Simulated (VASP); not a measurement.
# Ge (P6_3/mmc) in VASP: relaxation of cell and atoms with r2SCAN

Aim: the relaxation of cell and atoms of Ge with r2SCAN.

Program: VASP 6.6.1. These are calculated values, not measurements. Logs are shortened: lines on timing, memory, paths and dates and some standing lists are left out, and cuts for length are marked.

### Step 1. The cell of the first run

It takes space group P6_3/mmc (No. 194, hexagonal). Conventional cell: a = 4.065 Å, b = 4.065 Å, c = 13.343 Å, α = 90.00°, β = 90.00°, γ = 120.00°. Ge (site symmetry 3m) has 4 Ge at 2.49 Å within 3.3 Å. Ge (site symmetry 3m) has 4 Ge at 2.49 to 2.51 Å within 3.3 Å.

This isn't the form of Ge at room conditions, which is diamond.

### Step 2. Relaxation of cell and atoms, r2SCAN

The input, POSCAR:

```
Ge
1.0
    4.0650646554      0.0000000000      0.0000000000
   -2.0325323277      3.5204492596      0.0000000000
    0.0000000000      0.0000000000     13.3425007292
Ge
8
Direct
    0.0000000000      0.0000000000      0.0006019169
    0.3333333333      0.6666666667      0.2496098154
    0.0000000000      0.0000000000      0.5006019169
    0.6666666667      0.3333333333      0.7496098154
    0.0000000000      0.0000000000      0.1868980831
    0.3333333333      0.6666666667      0.4378901846
    0.0000000000      0.0000000000      0.6868980831
    0.6666666667      0.3333333333      0.9378901846
```

The input, INCAR.step1:

```
SYSTEM = Ge
  PREC = Accurate
  ENCUT = 600
  ISMEAR = -1
  SIGMA = 0.02
  LREAL = .FALSE.
  LASPH = .TRUE.
  NELM = 80
  GGA = PE
  ALGO = Normal
  EDIFF = 1E-4
  LWAVE = .TRUE.
  LCHARG = .FALSE.
  KPAR = 2
```

The input, INCAR.step2:

```
SYSTEM = Ge
  PREC = Accurate
  ENCUT = 600
  EDIFF = 1E-6
  ISMEAR = -1
  SIGMA = 0.02
  LREAL = .FALSE.
  LASPH = .TRUE.
  NELM = 80
  ALGO = Normal
  ISIF = 3
  LWAVE = .FALSE.
  LCHARG = .FALSE.
  METAGGA = R2SCAN
  LMIXTAU = .TRUE.
  IBRION = 2
  NSW = 80
  EDIFFG = -0.005
  ISTART = 1
  KPAR = 2
```

The input, KPOINTS:

```
Automatic mesh
0
G
  6 6 2
  0 0 0
```

Potentials or basis: VASP PAW PBE potentials, release 64 (Ge_d).

Run with:

```bash
cat potpaw_PBE.64/Ge_d/POTCAR > POTCAR
cp INCAR.step1 INCAR
mpirun -np 2 vasp_std > vasp.out
cp INCAR.step2 INCAR
mpirun -np 2 vasp_std > vasp.out
```

OUTCAR:

```text
SYSTEM = Ge
   PREC = Accurate
   ENCUT = 600
   EDIFF = 1E-6
   ISMEAR = -1
   LREAL = .FALSE.
   LASPH = .TRUE.
   NELM = 80
   ISIF = 3
   METAGGA = R2SCAN
   IBRION = 2
   NSW = 80
   EDIFFG = -0.005
   ISTART = 1

 ion  position               nearest neighbor table
   1  0.000  0.000  0.001-   5 2.49   8 2.49   8 2.49   8 2.49
   2  0.333  0.667  0.250-   5 2.49   5 2.49   5 2.49   6 2.51
   3  0.000  0.000  0.501-   7 2.49   6 2.49   6 2.49   6 2.49
   4  0.667  0.333  0.750-   7 2.49   7 2.49   7 2.49   8 2.51
   5  0.000  0.000  0.187-   1 2.49   2 2.49   2 2.49   2 2.49
   6  0.333  0.667  0.438-   3 2.49   3 2.49   3 2.49   2 2.51
   7  0.000  0.000  0.687-   3 2.49   4 2.49   4 2.49   4 2.49
   8  0.667  0.333  0.938-   1 2.49   1 2.49   1 2.49   4 2.51

  LATTYP: Found a hexagonal cell.
 ALAT       =     4.0650646554
 C/A-ratio  =     3.2822357970

  Lattice vectors:

 A1 = (   4.0650646554,   0.0000000000,   0.0000000000)
 A2 = (  -2.0325323277,   3.5204492596,   0.0000000000)
 A3 = (   0.0000000000,   0.0000000000,  13.3425007292)

Analysis of symmetry for initial positions (statically):
=====================================================================
 Subroutine PRICEL returns:
 Original cell was already a primitive cell.

 Routine SETGRP: Setting up the symmetry group for a
 hexagonal supercell.

 Subroutine GETGRP returns: Found 24 space group operations
 (whereof  6 operations were pure point group operations)
 out of a pool of 24 trial point group operations.

The static configuration has the point symmetry C_3v.
 The point group associated with its full space group is D_6h.

Analysis of symmetry for dynamics (positions and initial velocities):
=====================================================================
 Subroutine PRICEL returns:
 Original cell was already a primitive cell.

 Routine SETGRP: Setting up the symmetry group for a
 hexagonal supercell.

 Subroutine GETGRP returns: Found 24 space group operations
 (whereof  6 operations were pure point group operations)
 out of a pool of 24 trial point group operations.

The dynamic configuration has the point symmetry C_3v.
 The point group associated with its full space group is D_6h.

 Subroutine INISYM returns: Found 24 space group operations
 (whereof  6 operations are pure point group operations),
 and found     1 'primitive' translations

----------------------------------------------------------------------------------------

                                     Primitive cell

  volume of cell :     190.9426

  direct lattice vectors                    reciprocal lattice vectors
     4.065064655  0.000000000  0.000000000     0.245998547  0.142027328  0.000000000
[... 87 lines left out ...]
   EDIFF  = 0.1E-05   stopping-criterion for ELM
   LREAL  =      F    real-space projection
   EDIFFG = -.5E-02   stopping-criterion for IOM
   NSW    =     80    number of steps for IOM
   IBRION =      2    ionic relax: 0-MD 1-quasi-New 2-CG
   NFREE  =      1    steps in history (QN), initial steepest desc. (CG)
   ISIF   =      3    stress and relaxation
   ISYM   =      2    0-nonsym 1-usesym 2-fastsym
   POTIM  = 0.5000    time-step for ionic-motion
   TEBEG  =    0.0;   TEEND  =   0.0 temperature during run
   PSTRESS=    0.0 pullay stress
   NELECT =     112.0000    total number of electrons
   NUPDOWN=      -1.0000    fix difference up-down
   EMIN   =  10.00;   EMAX   =-10.00  energy-range for DOS
   EFERMI =   0.00;   METHOD = LEGACY
   ISMEAR =    -1;   SIGMA  =   0.02  broadening in eV -4-tet -1-fermi 0-gaus
   EFERMI_NEDOS =   21; number of points for ismear=-14 and -15
   IALGO  =     38    algorithm
   IMIX   =      4    mixing-type and parameters
     AMIX     =   0.40;   BMIX     =  1.00
     AMIX_MAG =   1.60;   BMIX_MAG =  1.00
  volume/ion in A,a.u.               =      23.87       161.07
  Fermi-wavevector in a.u.,A,eV,Ry     =   1.370398  2.589676 25.551598  1.877989
  Thomas-Fermi vector in A             =   2.496187
   LORBIT       =      0    0 simple, 1 ext, 2 COOP (PROOUT), +10 PAW based schemes
   METAGGA = R2SCAN    functional components
   LHFCALC =     F    Hartree Fock is set to
   AEXX    =    0.0000 exact exchange contribution
   IVDW    =     0    specifies the selected vdW correction
   LEPSILON=     F    determine dielectric tensor
   LRPA    =     F    only Hartree local field effects (RPA)
 conjugate gradient relaxation of ions
 non-spin polarized calculation
  energy-cutoff  :      600.00
  volume of cell :      190.94
 maximum number of plane-waves:      6394
   NGX = 17   NGY = 17   NGZ = 53

--------------------------------------- Ionic step        1  -------------------------------------------

 number of electron     112.0000011 magnetization

 Free energy of the ion-electron system (eV)
  ---------------------------------------------------
  ext. energy  EPLUGINS =         0.00000000
  ---------------------------------------------------
  free energy    TOTEN  =      -110.76922360 eV

  energy without entropy =     -110.76842970  energy(sigma->0) =     -110.76882665

 E-fermi :   4.3762     XC(G=0): -10.5410

 val. band max:        4.3761040653   @ k =   0.0000   0.0000   0.0000
 cond. band min:       4.3761919544   @ k =   0.0000   0.0000   0.0000
 fundamental gap:      0.0000878891
 Fermi energy:         4.3761654494

 k-point     1 :       0.0000    0.0000    0.0000
  band No.  band energies     occupation
      1     -21.1522      2.00000
      2     -21.1522      2.00000
      3     -21.1439      2.00000
      4     -21.1439      2.00000
      5     -21.1394      2.00000
      6     -21.1394      2.00000
[... 1088 lines left out ...]
  FREE ENERGIE OF THE ION-ELECTRON SYSTEM (eV)
  ---------------------------------------------------
  free  energy   TOTEN  =      -110.8436970098 eV

  energy  without entropy=     -110.8436691878  energy(sigma->0) =     -110.84368310

[... ionic steps 4 to 13 ...]

--------------------------------------- Ionic step       14  -------------------------------------------

 number of electron     112.0000018 magnetization

------------------------ aborting loop because EDIFF is reached ----------------------------------------
[... 79 lines left out ...]
--------------------------------------- Ionic step       16  -------------------------------------------

 number of electron     112.0000018 magnetization

 Free energy of the ion-electron system (eV)
  ---------------------------------------------------
  ext. energy  EPLUGINS =         0.00000000
  ---------------------------------------------------
  free energy    TOTEN  =      -110.84377797 eV

  energy without entropy =     -110.84374840  energy(sigma->0) =     -110.84376318

 E-fermi :   4.9339     XC(G=0): -10.7759

 val. band max:        4.8087456396   @ k =   0.0000   0.0000   0.0000
 cond. band min:       5.0456109229   @ k =   0.0000   0.0000   0.0000
 fundamental gap:      0.2368652833
 Fermi energy:         4.9338972024

 k-point     1 :       0.0000    0.0000    0.0000
  band No.  band energies     occupation
      1     -20.7858      2.00000
      2     -20.7858      2.00000
      3     -20.7767      2.00000
      4     -20.7767      2.00000
      5     -20.7716      2.00000
      6     -20.7716      2.00000
[... 1004 lines left out ...]
  FREE ENERGIE OF THE ION-ELECTRON SYSTEM (eV)
  ---------------------------------------------------
  free  energy   TOTEN  =      -110.8437779696 eV

  energy  without entropy=     -110.8437483998  energy(sigma->0) =     -110.84376318

 reached required accuracy - stopping structural energy minimisation
```

OUTCAR.step1:

```text
SYSTEM = Ge
   PREC = Accurate
   ENCUT = 600
   ISMEAR = -1
   LREAL = .FALSE.
   LASPH = .TRUE.
   NELM = 80
[... 1212 lines left out ...]
     -0.00000      2.34697      5.84255        -0.000000     -0.000000      0.001222
      0.00000      0.00000      9.16494        -0.000000     -0.000000      0.015779
      2.03253      1.17348     12.51380        -0.000000      0.000000      0.001222
 -----------------------------------------------------------------------------------
    total drift:                               -0.000001     -0.000001      0.000159

  FREE ENERGIE OF THE ION-ELECTRON SYSTEM (eV)
  ---------------------------------------------------
  free  energy   TOTEN  =       -35.9992958683 eV

  energy  without entropy=      -35.9986047638  energy(sigma->0) =      -35.99895032
```

It took 34 min on 2 MPI ranks of Intel Xeon 6975P-C (Granite Rapids), shared host; peak memory 0.45 GiB.

Results:

- Free energy: -110.8438 eV
- Relaxed volume: 22.81 Å³/atom
- Relaxed cell: a = 4.006 Å, b = 4.006 Å, c = 13.133 Å, α = 90.00°, β = 90.00°, γ = 120.00°
- Space group after relaxing (to 0.1 Å): P6_3/mmc (No. 194)
- Energy gained by relaxing: 9.3 meV/atom
- Ionic steps: 16
- Pressure after relaxing: 0.0 GPa
- Band gap on the k mesh: 0.24 eV

Step by step:
| step | energy change (eV) | largest force (eV/Å) | pressure (GPa) | volume (Å³) |
| --- | --- | --- | --- | --- |
| 1 | 0.0000 | 0.0072 | -2.68 | 190.94 |
| 2 | -0.0668 | 0.0231 | 1.07 | 180.13 |
| 3 | -0.0745 | 0.0239 | 0.01 | 182.62 |
| 4 | -0.0744 | 0.0241 | -0.06 | 182.78 |
| 5 | -0.0745 | 0.0043 | -0.07 | 182.77 |
| 6 | -0.0745 | 0.0058 | -0.03 | 182.77 |
| 7 | -0.0745 | 0.0027 | -0.04 | 182.77 |
| 8 | -0.0746 | 0.0025 | -0.08 | 182.61 |
| 9 | -0.0743 | 0.0129 | 0.18 | 182.14 |
| 10 | -0.0746 | 0.0033 | 0.05 | 182.48 |
| 11 | -0.0746 | 0.0014 | 0.06 | 182.53 |
| 12 | -0.0746 | 0.0008 | 0.04 | 182.57 |
| 13 | -0.0746 | 0.0005 | 0.04 | 182.59 |
| 14 | -0.0746 | 0.0007 | -0.06 | 182.60 |
| 15 | -0.0746 | 0.0030 | -0.05 | 182.60 |
| 16 | -0.0746 | 0.0005 | 0.01 | 182.47 |

Final structure:
```yaml
crystal:
  lattice:
    - [4.00551, 0.00000, 0.00000]
    - [-2.00275, 3.46887, 0.00000]
    - [0.00000, 0.00000, 13.13272]
  atoms:
    - { symbol: Ge, position: [0.00000, 0.00000, 0.00047] }
    - { symbol: Ge, position: [0.33333, 0.66667, 0.24959] }
    - { symbol: Ge, position: [0.00000, 0.00000, 0.50047] }
    - { symbol: Ge, position: [0.66667, 0.33333, 0.74959] }
    - { symbol: Ge, position: [0.00000, 0.00000, 0.18703] }
    - { symbol: Ge, position: [0.33333, 0.66667, 0.43791] }
    - { symbol: Ge, position: [0.00000, 0.00000, 0.68703] }
    - { symbol: Ge, position: [0.66667, 0.33333, 0.93791] }
```

Caveat: the PAW data sets were made with another functional, which shifts forces and pressure a little.
